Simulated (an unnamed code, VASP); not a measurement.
## GaSb in VASP and in the unnamed code

INCAR

```
SYSTEM = GaSb
PREC = Accurate
ENCUT = 520
EDIFF = 1E-6
ISMEAR = 0
SIGMA = 0.1
LREAL = .False.
LASPH = .True.
NELM = 100
ALGO = Normal
ISIF = 2
LWAVE = .False.
LCHARG = .False.
GGA = PS
NBANDS = 26
```

File KPOINTS:

```
Automatic mesh
0
Gamma
  4 4 4
  0 0 0
```

Contents of POSCAR:

```
GaSb
1.0
    4.2896226839      0.0000000000      0.0000000000
    0.0000000000      6.0664425771      0.0000000000
    0.0000000000      0.0000000000      4.3598170888
Ga Sb
2 2
Direct
    0.0000000000      0.0000000000      0.0000000000
    0.5000000000      0.5000000000      0.5000000000
    0.0000000000      0.2500000000      0.5000000000
    0.5000000000      0.7500000000      0.0000000000
```

Input for the unnamed code:

```yaml
crystal:
  lattice:
    - [4.2896226839, 0.0, 0.0]
    - [0.0, 6.0664425771, 0.0]
    - [0.0, 0.0, 4.3598170888]
  atoms:
    - { symbol: Ga, position: [0.0, 0.0, 0.0] }
    - { symbol: Ga, position: [0.5, 0.5, 0.5] }
    - { symbol: Sb, position: [0.0, 0.25, 0.5] }
    - { symbol: Sb, position: [0.5, 0.75, 0.0] }
basis:
  ecutwfc: 420
kpoints:
  mp_grid: { grid: [4, 4, 4] }
hamiltonian:
  xc: pbesol
scf:
  occupations: { method: gaussian, width: 0.1 }
output:
  forces: true
  stress: true
  eigenvalues: true
```

Alike in both runs: task single point; functional PBEsol; k mesh 4 × 4 × 4; occupations gaussian, width 0.1 eV; no spin polarisation.

```csv
,VASP,unnamed code
version,VASP 6.6.1,unnamed code
potentials or method,"VASP PAW PBE potentials, release 64 (Ga_d, Sb), cutoff 520 eV","scalar-relativistic, plane waves, PAW"
valence electrons in the cell,36,56
```

The unnamed code gave:

```
gap on the k mesh at the Fermi level (eV)                     : 0.07
least direct gap on the mesh (eV)                             : 0.07
pressure (GPa)                                                : 0.5
traceless stress, the component that is largest in VASP (GPa) : 1.15
rms of the force components (eV/Å)                            : 0.070
```

Q: Which values does VASP return?

A: gap on the k mesh at the Fermi level (eV): 0.08; least direct gap on the mesh (eV): 0.08; pressure (GPa): 0.6; traceless stress, the component that is largest in VASP (GPa): 1.16; rms of the force components (eV/Å): 0.071.

VASP's potentials were made for PBE, not for PBEsol. Atom by atom the forces differ by 0.001 eV/Å (rms over components). The functional is the same, so the differences come from potentials, cutoffs and numerics. VASP's potentials hold 36 valence electrons a cell and the unnamed code's 56, so a difference there can come from the potentials and not from the codes.

Neither program's run includes spin-orbit coupling.

How long it took:

- unnamed code: 3.7 s of wall time on 4 threads of an Intel Xeon at 2.7 GHz, started by `dft run input.yaml --threads 4 --pin off --max-ram 8192MiB --backend cpu --events-out ev --progress --plain --runs-dir out`.

Each time is that of a single run on a host shared with other jobs, which can slow it. A time includes anything else that the run computed. The unnamed code was a development build. These times show the scale of the cost.
